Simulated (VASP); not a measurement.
Here is a VASP 6.6.1 calculation.

Contents of INCAR:

```
ALGO     = Normal         # electronic algorithm
EDIFF    = 1E-8           # SCF threshold, eV
ENCUT    = 520            # plane-wave cutoff, eV
GGA      = PE             # functional
ISIF     = 2              # what is computed and relaxed
ISMEAR   = -1             # smearing method
LASPH    = True           # aspherical terms in the spheres
LCHARG   = False          # write CHGCAR
LEFG     = True         
LREAL    = False          # projectors in reciprocal space
LWAVE    = False          # write WAVECAR
NBANDS   = 13             # bands
NELM     = 80             # most SCF steps
PREC     = Accurate       # precision mode
SIGMA    = 0.05           # smearing width, eV
```

Contents of KPOINTS:

```
k-points
0
Gamma
  13 13 13
```

POSCAR

```
Pb
1.0
    0.0000000000      2.4950158670      2.4950158670
    2.4950158670      0.0000000000      2.4950158670
    2.4950158670      2.4950158670      0.0000000000
Pb
1
Direct
    0.0000000000      0.0000000000      0.0000000000
```

Potentials or basis: VASP PAW PBE potentials, release 64 (Pb_d).

The run is started by

```bash
$ cat potpaw_PBE.64/Pb_d/POTCAR > POTCAR
$ mpirun -np 1 vasp_std > vasp.out
```

Predict the band gap on the k mesh.

zero (bands 7 and 8 overlap by 8.85 eV).

What does it give for the pressure?

1.2 GPa.

Caveat: spin-orbit coupling is left out, which moves the levels of the heavy elements.

Timing: the VASP run behind this took 15 s of wall time on one MPI rank of Intel Xeon 6975P-C (Granite Rapids). The host was shared with other jobs, which can slow a run.
